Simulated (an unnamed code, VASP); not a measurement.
## One calculation of NaHF2, two programs

INCAR

```
PREC     = Accurate       # precision mode
ENCUT    = 520            # plane-wave cutoff, eV
EDIFF    = 1E-6           # SCF threshold, eV
ISMEAR   = 0              # smearing method
SIGMA    = 0.02           # smearing width, eV
LREAL    = False          # projectors in reciprocal space
LASPH    = True           # aspherical terms in the spheres
NELM     = 80             # most SCF steps
ALGO     = Normal         # electronic algorithm
ISIF     = 2              # what is computed and relaxed
LWAVE    = False          # write WAVECAR
LCHARG   = False          # write CHGCAR
GGA      = PS             # functional
NBANDS   = 19             # bands
```

Contents of KPOINTS:

```
regular mesh
0
Gamma
  9 9 9
```

File POSCAR:

```
NaHF2
1.0
    1.7163340906      0.8897509762      4.7053055232
   -1.5072252494      0.8701923562      4.6303366032
    0.0876161588     -1.9312683325      4.7053078735
Na H F
1 1 2
Direct
    0.0351463884      0.0000000000     -0.0351463884
    0.5139824835      0.5000000000      0.4860175165
    0.4032272211      0.4343156767      0.4523560930
    0.5476439070      0.5656843233      0.5967727789
```

Input for the unnamed code:

```yaml
crystal:
  lattice:
    - [1.7163340906, 0.8897509762, 4.7053055232]
    - [-1.5072252494, 0.8701923562, 4.6303366032]
    - [0.0876161588, -1.9312683325, 4.7053078735]
  atoms:
    - { symbol: Na, position: [0.0351463884, 0.0, -0.0351463884] }
    - { symbol: H, position: [0.5139824835, 0.5, 0.4860175165] }
    - { symbol: F, position: [0.4032272211, 0.4343156767, 0.452356093] }
    - { symbol: F, position: [0.547643907, 0.5656843233, 0.5967727789] }
basis:
  ecutwfc: 420
kpoints:
  mp_grid: { grid: [9, 9, 9] }
hamiltonian:
  xc: pbesol
scf:
  occupations: { method: gaussian, width: 0.02 }
output:
  forces: true
  stress: true
  eigenvalues: true
```

Alike in both runs: task single point; functional PBEsol; k mesh 9 × 9 × 9; occupations gaussian, width 0.02 eV; no spin polarisation.

```csv
,VASP,unnamed code
version,VASP 6.6.1,unnamed code
potentials or method,"VASP PAW PBE potentials, release 64 (Na_pv, H, F), cutoff 520 eV","scalar-relativistic, plane waves, PAW"
valence electrons in the cell,22,24
```

The unnamed code gave:

- gap on the k mesh at the Fermi level (eV): 6.89
- least direct gap on the mesh (eV): 6.89
- pressure (GPa): 19.0
- traceless stress, the component that is largest in VASP (GPa): 32.18
- rms of the force components (eV/Å): 3.052

Task: Estimate VASP's values.

Result: gap on the k mesh at the Fermi level (eV): 6.89; least direct gap on the mesh (eV): 6.89; pressure (GPa): 19.0; traceless stress, the component that is largest in VASP (GPa): 32.85; rms of the force components (eV/Å): 3.094.

VASP's potentials were made for PBE, not for PBEsol. Atom by atom the forces differ by 0.042 eV/Å (rms over components). VASP's potentials hold 22 valence electrons a cell and the unnamed code's 24, so a difference there can come from the potentials and not from the codes. The unnamed code's warnings: structure snapped to symmetry.

Time and hardware:

|  | unnamed code | VASP |
| --- | --- | --- |
| wall time | 8.5 s | not given |
| run on | 1 thread | 1 core |
| processor | Arm Neoverse V2 | virtual AMD Turin |
| launch command | `dft run input.yaml --threads 1 --pin off --max-ram 2560MiB --backend cpu --events-out ev --progress --plain --runs-dir out` | `mpirun -np 1 vasp_std > vasp.out` |

Each run was timed once on a host shared with other jobs, which can slow it. A run may also have computed things that aren't shown. The unnamed code was a development build.
